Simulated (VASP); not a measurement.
# ZrB (P1) in VASP: single point with r2SCAN

Aim: the single point of ZrB with r2SCAN.

Program: VASP 6.6.1. These are calculated values, not measurements. Logs are shortened: lines on timing, memory, paths and dates and some standing lists are left out, and cuts for length are marked.

## (1) The cell of the first run

The typed cell holds 2 atoms: a = 3.496 Å, b = 3.498 Å, c = 3.480 Å, α = 60.12°, β = 60.32°, γ = 59.43°.

## (2) Single point, r2SCAN (atoms moved at random and the cell strained at random)

Contents of POSCAR:

```
ZrB
1.0
    0.0023569100      2.4521201991      2.4915877056
    2.4574163979      0.0050932331      2.4888513825
    2.4647620448      2.4567295228     -0.0022524138
Zr B
1 1
Direct
    0.4239591159      0.4896985188      0.5293003416
    0.0760408841      0.0103014812     -0.0293003416
```

Contents of INCAR.step1:

```
PREC     = Accurate       # precision mode
ENCUT    = 520            # plane-wave cutoff, eV
ISMEAR   = 0              # smearing method
SIGMA    = 0.05           # smearing width, eV
LREAL    = F              # projectors in reciprocal space
LASPH    = T              # aspherical terms in the spheres
NELM     = 100            # most SCF steps
NBANDS   = 14             # bands
GGA      = PE             # functional
ALGO     = Normal         # electronic algorithm
EDIFF    = 1E-4           # SCF threshold, eV
LWAVE    = T              # write WAVECAR
LCHARG   = F              # write CHGCAR
```

Contents of INCAR.step2:

```
PREC     = Accurate       # precision mode
ENCUT    = 520            # plane-wave cutoff, eV
EDIFF    = 1E-6           # SCF threshold, eV
ISMEAR   = 0              # smearing method
SIGMA    = 0.05           # smearing width, eV
LREAL    = F              # projectors in reciprocal space
LASPH    = T              # aspherical terms in the spheres
NELM     = 100            # most SCF steps
ALGO     = Normal         # electronic algorithm
ISIF     = 2              # what is computed and relaxed
LWAVE    = F              # write WAVECAR
LCHARG   = T              # write CHGCAR
METAGGA  = R2SCAN         # meta-GGA
LMIXTAU  = T            
LELF     = T              # ELF
LVHAR    = T            
NBANDS   = 14             # bands
ISTART   = 1
```

Contents of KPOINTS:

```
Automatic mesh
0
Gamma
  12 12 12
```

Potentials or basis: VASP PAW PBE potentials, release 64 (Zr_sv, B).

Started as:

```sh
> cat potpaw_PBE.64/Zr_sv/POTCAR potpaw_PBE.64/B/POTCAR > POTCAR
> cp INCAR.step1 INCAR
> mpirun -np 1 vasp_std > vasp.out
> cp INCAR.step2 INCAR
> mpirun -np 1 vasp_std > vasp.out
```

OUTCAR:

```text
PREC = Accurate
   ENCUT = 520
   EDIFF = 1E-6
   ISMEAR = 0
   LREAL = F
   LASPH = T
   NELM = 100
   ISIF = 2
   METAGGA = R2SCAN
   ISTART = 1

 ion  position               nearest neighbor table
   1  0.424  0.490  0.529-   2 2.08   2 2.27   2 2.42   2 2.60   2 2.72   2 2.93
   2  0.076  0.010  0.971-   1 2.08   1 2.27   1 2.42   1 2.60   1 2.72   1 2.93

  LATTYP: Found a triclinic cell.
 ALAT       =     6.0349147947
 B/A-ratio  =     0.5766486427
 C/A-ratio  =     0.8256444693
 COS(alpha) =     0.0012877984
 COS(beta)  =     0.4134860969
 COS(gamma) =     0.8645651410

  Lattice vectors:

 A1 = (   2.4721076917,   4.9083658125,  -2.4933562101)
 A2 = (   2.4647620448,   2.4567295228,  -0.0022524138)
 A3 = (   0.0049887369,  -0.0004839094,  -4.9826915019)

Analysis of symmetry for initial positions (statically):
=====================================================================
 Subroutine PRICEL returns:
 Original cell was already a primitive cell.

 Routine SETGRP: Setting up the symmetry group for a
 triclinic supercell.

 Subroutine GETGRP returns: Found  1 space group operations
 (whereof  1 operations were pure point group operations)
 out of a pool of  2 trial point group operations.

The static configuration has the point symmetry C_1 .

Analysis of symmetry for dynamics (positions and initial velocities):
=====================================================================
 Subroutine PRICEL returns:
 Original cell was already a primitive cell.

 Routine SETGRP: Setting up the symmetry group for a
 triclinic supercell.

 Subroutine GETGRP returns: Found  1 space group operations
 (whereof  1 operations were pure point group operations)
 out of a pool of  2 trial point group operations.

The dynamic configuration has the point symmetry C_1 .

 Subroutine INISYM returns: Found  1 space group operations
 (whereof  1 operations are pure point group operations),
 and found     1 'primitive' translations

----------------------------------------------------------------------------------------

                                     Primitive cell

  volume of cell :      30.0525

  direct lattice vectors                    reciprocal lattice vectors
     0.002356910  2.452120199  2.491587706    -0.203459049  0.204308078  0.200471197
     2.457416398  0.005093233  2.488851383     0.203866142 -0.204348493  0.200918704
     2.464762045  2.456729523 -0.002252414     0.202654669  0.203544112 -0.200511612

  length of vectors
     3.495841575  3.497613829  3.480025425     0.351178126  0.351693099  0.350291346

  position of ions in fractional coordinates (direct lattice)
     0.423959116  0.489698519  0.529300342
     0.076040884  0.010301481  0.970699658

  ion indices of the primitive-cell ions
   primitive index   ion index
                 1           1
                 2           2

----------------------------------------------------------------------------------------

 KPOINTS: Automatic mesh

Automatic generation of k-mesh.
 Grid dimensions read from file:
 generate k-points for:   12   12   12

 Generating k-lattice:

  Cartesian coordinates                     Fractional coordinates (reciprocal lattice)
    -0.016954921  0.017025673  0.016705933     0.083333333  0.000000000  0.000000000
     0.016988845 -0.017029041  0.016743225    -0.000000000  0.083333333 -0.000000000
     0.016887889  0.016962009 -0.016709301     0.000000000 -0.000000000  0.083333333

  Length of vectors
     0.029264844  0.029307758  0.029190945

  Shift w.r.t. Gamma in fractional coordinates (k-lattice)
     0.000000000  0.000000000  0.000000000

 Subroutine IBZKPT returns following result:
 ===========================================

 Found    868 irreducible k-points:

 Following reciprocal coordinates:
            Coordinates               Weight
  0.000000  0.000000  0.000000      1.000000
  0.083333  0.000000 -0.000000      2.000000
  0.166667 -0.000000  0.000000      2.000000
  0.250000 -0.000000  0.000000      2.000000
  0.333333 -0.000000  0.000000      2.000000
  0.416667  0.000000  0.000000      2.000000
[... 16 lines left out ...]
  0.250000  0.166667  0.000000      2.000000
  0.333333  0.166667  0.000000      2.000000
 [... further k-points ...]
   k-points           NKPTS =    868   k-points in BZ     NKDIM =    868   number of bands    NBANDS=     14
   number of dos      NEDOS =    301   number of ions     NIONS =      2
   total plane-waves  NPLWV =  21952
   dimension x,y,z NGX =    28 NGY =   28 NGZ =   28
   dimension x,y,z NGXF=    56 NGYF=   56 NGZF=   56
   ions per type =               1   1
   NGX,Y,Z   is equivalent  to a cutoff of  13.32, 13.31, 13.38 a.u.
   NGXF,Y,Z  is equivalent  to a cutoff of  26.63, 26.62, 26.75 a.u.
 SYSTEM =  unknown system
   PREC   = accura    normal or accurate (medium, high low for compatibility)
   ISTART =      1    job   : 0-new  1-cont  2-samecut
   ICHARG =      0    charge: 1-file 2-atom 10-const
   ISPIN  =      1    spin polarized calculation?
   LNONCOLLINEAR =      F non collinear calculations
   LSORBIT =      F    spin-orbit coupling
   LASPH  =      T    aspherical Exc in radial PAW
   ENCUT  =  520.0 eV  38.22 Ry    6.18 a.u.   6.50  6.50  6.47*2*pi/ulx,y,z
   NELM   =    100;   NELMIN=  2; NELMDL=  0     # of ELM steps
   EDIFF  = 0.1E-05   stopping-criterion for ELM
   LREAL  =      F    real-space projection
[... 7 lines left out ...]
   TEBEG  =    0.0;   TEEND  =   0.0 temperature during run
   PSTRESS=    0.0 pullay stress
   NELECT =      15.0000    total number of electrons
   NUPDOWN=      -1.0000    fix difference up-down
   EMIN   =  10.00;   EMAX   =-10.00  energy-range for DOS
   EFERMI =   0.00;   METHOD = LEGACY
   ISMEAR =     0;   SIGMA  =   0.05  broadening in eV -4-tet -1-fermi 0-gaus
   EFERMI_NEDOS =   21; number of points for ismear=-14 and -15
   IALGO  =     38    algorithm
   IMIX   =      4    mixing-type and parameters
     AMIX     =   0.40;   BMIX     =  1.00
     AMIX_MAG =   1.60;   BMIX_MAG =  1.00
  volume/ion in A,a.u.               =      15.03       101.40
  Fermi-wavevector in a.u.,A,eV,Ry     =   1.298609  2.454016 22.944680  1.686386
  Thomas-Fermi vector in A             =   2.429927
   LORBIT       =      0    0 simple, 1 ext, 2 COOP (PROOUT), +10 PAW based schemes
   METAGGA = R2SCAN    functional components
   LHFCALC =     F    Hartree Fock is set to
   AEXX    =    0.0000 exact exchange contribution
   IVDW    =     0    specifies the selected vdW correction
   LEPSILON=     F    determine dielectric tensor
   LRPA    =     F    only Hartree local field effects (RPA)
 non-spin polarized calculation
 Gauss-broadening in eV      SIGMA  =   0.05
  energy-cutoff  :      520.00
  volume of cell :       30.05
 maximum number of plane-waves:       843
 NGX is ok and might be reduce to    28
   NGX = 13   NGY = 13   NGZ = 13

 number of electron      15.0000000 magnetization

 Free energy of the ion-electron system (eV)
  ---------------------------------------------------
  ext. energy  EPLUGINS =         0.00000000
  ---------------------------------------------------
  free energy    TOTEN  =       -30.10770212 eV

  energy without entropy =      -30.10581993  energy(sigma->0) =      -30.10676103

 E-fermi :   7.4024     XC(G=0): -12.1017

 val. band max:        7.4023577485   @ k =   0.5000   0.3333   0.0833
 cond. band min:       7.4048445223   @ k =   0.2500  -0.3333   0.1667
 fundamental gap:      0.0024867739
 Fermi energy:         7.4023867286

 k-point     1 :       0.0000    0.0000    0.0000
  band No.  band energies     occupation
      1     -41.9154      2.00000
      2     -19.1773      2.00000
      3     -19.0651      2.00000
      4     -19.0438      2.00000
      5      -1.1464      2.00000
      6       7.4357      0.34537
      7       7.7191      0.00000
      8       7.9625      0.00000
      9       9.2088      0.00000
     10      10.4282      0.00000
     11      13.0377      0.00000
     12      13.5729      0.00000
     13      14.4378      0.00000
     14      17.8641      0.00000

 k-point     2 :       0.0833    0.0000   -0.0000
  band No.  band energies     occupation
      1     -41.9116      2.00000
      2     -19.1894      2.00000
      3     -19.0882      2.00000
      4     -19.0532      2.00000
      5      -0.9958      2.00000
      6       7.1769      2.00000
      7       7.5663      0.00000
      8       7.8472      0.00000
      9       9.3510      0.00000
     10      10.3223      0.00000
     11      12.9084      0.00000
     12      13.9901      0.00000
     13      14.8170      0.00000
     14      18.0675      0.00000

 k-point     3 :       0.1667   -0.0000    0.0000
  band No.  band energies     occupation
      1     -41.9011      2.00000
      2     -19.2455      2.00000
      3     -19.1408      2.00000
      4     -19.0650      2.00000
      5      -0.5654      2.00000
      6       6.5474      2.00000
      7       7.1861      2.00000
      8       7.4563      0.12705
      9       9.7634      0.00000
     10      10.3387      0.00000
     11      12.6109      0.00000
     12      15.0990      0.00000
     13      15.7552      0.00000
     14      18.7631      0.00000

 k-point     4 :       0.2500   -0.0000    0.0000
  band No.  band energies     occupation
      1     -41.8868      2.00000
      2     -19.3612      2.00000
      3     -19.1734      2.00000
      4     -19.0785      2.00000
      5       0.0838      2.00000
      6       5.7877      2.00000
      7       6.6789      2.00000
      8       6.9108      2.00000
      9      10.3935      0.00000
     10      10.7304      0.00000
     11      12.4814      0.00000
     12      16.4143      0.00000
     13      16.9500      0.00000
     14      19.0599      0.00000

 k-point     5 :       0.3333   -0.0000    0.0000
  band No.  band energies     occupation
      1     -41.8724      2.00000
      2     -19.4859      2.00000
      3     -19.1940      2.00000
      4     -19.0916      2.00000
      5       0.8565      2.00000
      6       5.0035      2.00000
      7       6.2223      2.00000
      8       6.4007      2.00000
      9      11.1422      0.00000
     10      11.3885      0.00000
     11      12.6683      0.00000
[... 276 lines left out ...]
 k-point    22 :       0.1667    0.1667    0.0000
  band No.  band energies     occupation
      1     -41.8964      2.00000
      2     -19.3117      2.00000
      3     -19.1145      2.00000
      4     -19.0897      2.00000
      5      -0.3700      2.00000
      6       6.3254      2.00000
      7       7.4790      0.03022
      8       7.7645      0.00000
      9       8.8343      0.00000
     10      10.7780      0.00000
     11      13.5585      0.00000
     12      13.9547      0.00000
     13      15.9813      0.00000
     14      19.3413      0.00000

 k-point    23 :       0.2500    0.1667    0.0000
  band No.  band energies     occupation
      1     -41.8858      2.00000
      2     -19.3727      2.00000
      3     -19.1493      2.00000
      4     -19.1139      2.00000
      5       0.0634      2.00000
      6       5.7540      2.00000
      7       7.0315      2.00000
      8       7.5834      0.00000
      9       9.1014      0.00000
     10      11.2310      0.00000
     11      13.6986      0.00000
     12      14.5571      0.00000
     13      16.4876      0.00000
     14      20.0006      0.00000

 k-point    24 :       0.3333    0.1667    0.0000
  band No.  band energies     occupation
      1     -41.8728      2.00000
      2     -19.4540      2.00000
      3     -19.1931      2.00000
      4     -19.1331      2.00000
      5       0.6537      2.00000
      6       5.1989      2.00000
      7       6.5231      2.00000
      8       7.2207      2.00000
      9       9.6433      0.00000
     10      11.7952      0.00000
     11      13.6530      0.00000
     12      15.3766      0.00000
     13      17.1655      0.00000
     14      19.7422      0.00000

 [... further k-points ...]

------------------------ aborting loop because EDIFF is reached ----------------------------------------

  FORCE on cell =-STRESS in cart. coord.  units (eV):
  Direction    XX          YY          ZZ          XY          YZ          ZX
  --------------------------------------------------------------------------------------
  -------------------------------------------------------------------------------------
  Total       -0.3812981      1.0507716      3.8847401      0.2422771     -1.4446695      0.5626214
  in kB      -20.3280220     56.0194463    207.1058839     12.9164393    -77.0191951     29.9948495
  external PRESSURE =      80.9324361 kB  Pullay stress =       0.0000000 kB

 VOLUME and BASIS-vectors are now :
 -----------------------------------------------------------------------------
  energy-cutoff  :      520.00
  volume of cell :       30.05
      direct lattice vectors                 reciprocal lattice vectors
     0.002356910  2.452120199  2.491587706    -0.203459049  0.204308078  0.200471197
     2.457416398  0.005093233  2.488851383     0.203866142 -0.204348493  0.200918704
     2.464762045  2.456729523 -0.002252414     0.202654669  0.203544112 -0.200511612

 POSITION                                       TOTAL-FORCE (eV/Angst)
 -----------------------------------------------------------------------------------
      2.50899      2.34244      2.27393        -0.419149      1.300841      3.672983
      2.41804      2.57126      0.21291         0.419149     -1.300841     -3.672983
 -----------------------------------------------------------------------------------
    total drift:                                0.000094     -0.000337     -0.000703

  FREE ENERGIE OF THE ION-ELECTRON SYSTEM (eV)
  ---------------------------------------------------
  free  energy   TOTEN  =       -30.1077021230 eV

  energy  without entropy=      -30.1058199288  energy(sigma->0) =      -30.10676103
```

Run time: 8.3 min. Hardware: 1 thread of Intel Xeon 6975P-C (Granite Rapids), shared host; peak memory 0.48 GiB.

Results:

```
Free energy            : -30.1077 eV
Pressure               : 8.1 GPa
Largest force          : 3.919 eV/Å
Band gap on the k mesh : zero (an odd number of electrons rules out a gap without spin polarisation)
```

Forces on the atoms (eV/Å):
```
Zr  -0.419  1.301  3.673
B    0.419 -1.301 -3.673
```

Caveat: the cell differs from its parent crystal (atoms moved at random and the cell strained at random); the cell stands under pressure; the PAW data sets were made with another functional, which shifts forces and pressure a little.
